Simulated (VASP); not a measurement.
# Nb (Im-3m) in VASP: single point with r2SCAN

Aim: the single point of Nb with r2SCAN.

Everything below comes from runs of VASP 6.6.1. Logs are shortened: lines on timing, memory, paths and dates and some standing lists are left out, and cuts for length are marked.

## Step 1: The cell of the first run

It takes space group Im-3m (No. 229, cubic). Conventional cell: a = 3.219 Å, b = 3.219 Å, c = 3.219 Å, α = 90.00°, β = 90.00°, γ = 90.00°. Within 3.7 Å of Nb (site symmetry m-3m) lie 14 Nb at 2.79 to 3.22 Å.

## Step 2: Single point, r2SCAN

File POSCAR:

```
Nb
1.0
   -1.6095499726      1.6095499726      1.6095499726
    1.6095499726     -1.6095499726      1.6095499726
    1.6095499726      1.6095499726     -1.6095499726
Nb
1
Direct
    0.0000000000      0.0000000000      0.0000000000
```

File INCAR.step1:

```
PREC = Accurate ; ENCUT = 550
ISMEAR = -1 ; SIGMA = 0.1
LREAL = F ; LASPH = T
NELM = 120 ; NBANDS = 12
GGA = PE ; ALGO = Normal
EDIFF = 1E-5 ; LWAVE = T
LCHARG = F ; GGA_COMPAT = F
```

File INCAR.step2:

```
PREC = Accurate ; ENCUT = 550
EDIFF = 1E-6 ; ISMEAR = -1
SIGMA = 0.1 ; LREAL = F
LASPH = T ; NELM = 120
ALGO = Normal ; ISIF = 2
LWAVE = F ; LCHARG = F
METAGGA = R2SCAN ; LMIXTAU = T
NBANDS = 12 ; ISTART = 1
GGA_COMPAT = F
```

File KPOINTS:

```
regular mesh
0
Gamma
  14 14 14
```

Potentials or basis: VASP PAW PBE potentials, release 64 (Nb_sv).

Command:

```bash
cat potpaw_PBE.64/Nb_sv/POTCAR > POTCAR
cp INCAR.step1 INCAR
mpirun -np 1 vasp_std > vasp.out
cp INCAR.step2 INCAR
mpirun -np 1 vasp_std > vasp.out
```

OUTCAR:

```text
PREC = Accurate
   ENCUT = 550
   EDIFF = 1E-6
   ISMEAR = -1
   LREAL = F
   LASPH = T
   NELM = 120
   ISIF = 2
   METAGGA = R2SCAN
   ISTART = 1

 ion  position               nearest neighbor table
   1  0.000  0.000  0.000-

  LATTYP: Found a body centered cubic cell.
 ALAT       =     3.2190999452

  Lattice vectors:

 A1 = (  -1.6095499726,   1.6095499726,   1.6095499726)
 A2 = (   1.6095499726,  -1.6095499726,   1.6095499726)
 A3 = (   1.6095499726,   1.6095499726,  -1.6095499726)

Analysis of symmetry for initial positions (statically):
=====================================================================
 Subroutine PRICEL returns:
 Original cell was already a primitive cell.

 Routine SETGRP: Setting up the symmetry group for a
 body centered cubic supercell.

 Subroutine GETGRP returns: Found 48 space group operations
 (whereof 48 operations were pure point group operations)
 out of a pool of 48 trial point group operations.

The static configuration has the point symmetry O_h .

Analysis of symmetry for dynamics (positions and initial velocities):
=====================================================================
 Subroutine PRICEL returns:
 Original cell was already a primitive cell.

 Routine SETGRP: Setting up the symmetry group for a
 body centered cubic supercell.

 Subroutine GETGRP returns: Found 48 space group operations
 (whereof 48 operations were pure point group operations)
 out of a pool of 48 trial point group operations.

The dynamic configuration has the point symmetry O_h .

 Subroutine INISYM returns: Found 48 space group operations
 (whereof 48 operations are pure point group operations),
 and found     1 'primitive' translations

----------------------------------------------------------------------------------------

                                     Primitive cell

  volume of cell :      16.6791

  direct lattice vectors                    reciprocal lattice vectors
    -1.609549973  1.609549973  1.609549973     0.000000000  0.310645838  0.310645838
     1.609549973 -1.609549973  1.609549973     0.310645838  0.000000000  0.310645838
     1.609549973  1.609549973 -1.609549973     0.310645838  0.310645838  0.000000000

  length of vectors
     2.787822330  2.787822330  2.787822330     0.439319557  0.439319557  0.439319557

  position of ions in fractional coordinates (direct lattice)
[... 82 lines left out ...]
   NFREE  =      0    steps in history (QN), initial steepest desc. (CG)
   ISIF   =      2    stress and relaxation
   ISYM   =      2    0-nonsym 1-usesym 2-fastsym
   POTIM  = 0.5000    time-step for ionic-motion
   TEBEG  =    0.0;   TEEND  =   0.0 temperature during run
   PSTRESS=    0.0 pullay stress
   NELECT =      13.0000    total number of electrons
   NUPDOWN=      -1.0000    fix difference up-down
   EMIN   =  10.00;   EMAX   =-10.00  energy-range for DOS
   EFERMI =   0.00;   METHOD = LEGACY
   ISMEAR =    -1;   SIGMA  =   0.10  broadening in eV -4-tet -1-fermi 0-gaus
   EFERMI_NEDOS =   21; number of points for ismear=-14 and -15
   IALGO  =     38    algorithm
   IMIX   =      4    mixing-type and parameters
     AMIX     =   0.40;   BMIX     =  1.00
     AMIX_MAG =   1.60;   BMIX_MAG =  1.00
  volume/ion in A,a.u.               =      16.68       112.56
  Fermi-wavevector in a.u.,A,eV,Ry     =   1.506601  2.847062 30.883124  2.269846
  Thomas-Fermi vector in A             =   2.617297
   LORBIT       =      0    0 simple, 1 ext, 2 COOP (PROOUT), +10 PAW based schemes
   METAGGA = R2SCAN    functional components
   LHFCALC =     F    Hartree Fock is set to
   AEXX    =    0.0000 exact exchange contribution
   IVDW    =     0    specifies the selected vdW correction
   LEPSILON=     F    determine dielectric tensor
   LRPA    =     F    only Hartree local field effects (RPA)
 non-spin polarized calculation
  energy-cutoff  :      550.00
  volume of cell :       16.68
 maximum number of plane-waves:       498
 NGX is ok and might be reduce to    24

 number of electron      13.0000000 magnetization

 Free energy of the ion-electron system (eV)
  ---------------------------------------------------
  ext. energy  EPLUGINS =         0.00000000
  ---------------------------------------------------
  free energy    TOTEN  =       -24.79977589 eV

  energy without entropy =      -24.75452222  energy(sigma->0) =      -24.77714905

 E-fermi :  12.2904     XC(G=0): -14.0793

 val. band max:       12.2645439010   @ k =  -0.2857   0.4286   0.1429
 cond. band min:      12.2932766106   @ k =  -0.1429   0.1429   0.0714
 fundamental gap:      0.0287327096
 Fermi energy:        12.2904482904

 k-point     1 :       0.0000    0.0000    0.0000
  band No.  band energies     occupation
      1     -43.8199      2.00000
      2     -18.1621      2.00000
      3     -18.1621      2.00000
      4     -18.1621      2.00000
      5       5.8570      2.00000
      6      12.6618      0.04760
      7      12.6618      0.04760
      8      12.6618      0.04760
      9      16.0467      0.00000
     10      16.0467      0.00000
     11      27.3335      0.00000
     12      27.3335      0.00000
[... 331 lines left out ...]
 k-point    24 :       0.3571    0.2857    0.0000
  band No.  band energies     occupation
      1     -43.4122      2.00000
      2     -19.5680      2.00000
      3     -19.2866      2.00000
      4     -18.3894      2.00000
      5       9.6692      2.00000
      6      10.9365      2.00000
      7      11.7043      1.99432
      8      16.2900      0.00000
      9      16.8650      0.00000
     10      23.7543      0.00000
     11      24.1121      0.00000
     12      25.7195      0.00000

 [... further k-points ...]

------------------------ aborting loop because EDIFF is reached ----------------------------------------

  FORCE on cell =-STRESS in cart. coord.  units (eV):
  Direction    XX          YY          ZZ          XY          YZ          ZX
  --------------------------------------------------------------------------------------
  -------------------------------------------------------------------------------------
  Total        1.6356812      1.6356812      1.6356812      0.0000000      0.0000000     -0.0000000
  in kB      157.1215877    157.1215877    157.1215877      0.0000000      0.0000000     -0.0000000
  external PRESSURE =     157.1215877 kB  Pullay stress =       0.0000000 kB

 VOLUME and BASIS-vectors are now :
 -----------------------------------------------------------------------------
  energy-cutoff  :      550.00
  volume of cell :       16.68
      direct lattice vectors                 reciprocal lattice vectors
    -1.609549973  1.609549973  1.609549973     0.000000000  0.310645838  0.310645838
     1.609549973 -1.609549973  1.609549973     0.310645838  0.000000000  0.310645838
     1.609549973  1.609549973 -1.609549973     0.310645838  0.310645838  0.000000000

 POSITION                                       TOTAL-FORCE (eV/Angst)
 -----------------------------------------------------------------------------------
      0.00000      0.00000      0.00000        -0.000000      0.000000      0.000000
 -----------------------------------------------------------------------------------
    total drift:                                0.000000      0.000000     -0.000000

  FREE ENERGIE OF THE ION-ELECTRON SYSTEM (eV)
  ---------------------------------------------------
  free  energy   TOTEN  =       -24.7997758875 eV

  energy  without entropy=      -24.7545222182  energy(sigma->0) =      -24.77714905
```

OSZICAR.step1:

```text
N       E                     dE             d eps       ncg     rms          rms(c)
DAV:   1     0.124651494327E+03    0.12465E+03   -0.75904E+03  2504   0.114E+03
DAV:   2    -0.543673502991E+01   -0.13009E+03   -0.12527E+03  2640   0.406E+02
DAV:   3    -0.102178259097E+02   -0.47811E+01   -0.45015E+01  3604   0.689E+01
DAV:   4    -0.105048911895E+02   -0.28707E+00   -0.28487E+00  3532   0.152E+01
DAV:   5    -0.105152964268E+02   -0.10405E-01   -0.10400E-01  3644   0.238E+00    0.796E+00
DAV:   6    -0.101937750537E+02    0.32152E+00   -0.50951E-01  4036   0.934E+00    0.291E+00
DAV:   7    -0.101601543930E+02    0.33621E-01   -0.16906E-01  4116   0.537E+00    0.935E-01
DAV:   8    -0.101667127050E+02   -0.65583E-02   -0.13275E-02  2912   0.155E+00    0.379E-02
DAV:   9    -0.101667651758E+02   -0.52471E-04   -0.10882E-03  3752   0.280E-01    0.509E-02
DAV:  10    -0.101667835799E+02   -0.18404E-04   -0.41004E-05  2816   0.819E-02    0.240E-02
DAV:  11    -0.101667740366E+02    0.95433E-05   -0.62969E-06  1976   0.483E-02
   1 F= -.10166774E+02 E0= -.10143305E+02  d E =-.469388E-01
```

Wall time 55 s (1 thread of Intel Xeon 8481C, shared host); peak memory 0.16 GiB.

What came out:

```
Free energy            : -24.7998 eV
Pressure               : 15.7 GPa
Band gap on the k mesh : zero (an odd number of electrons rules out a gap without spin polarisation)
```

Caveat: the cell stands under pressure; the PAW data sets were made with another functional, which shifts forces and pressure a little.

The gap in the log of VASP goes by the Fermi energy; the results here count the filled bands.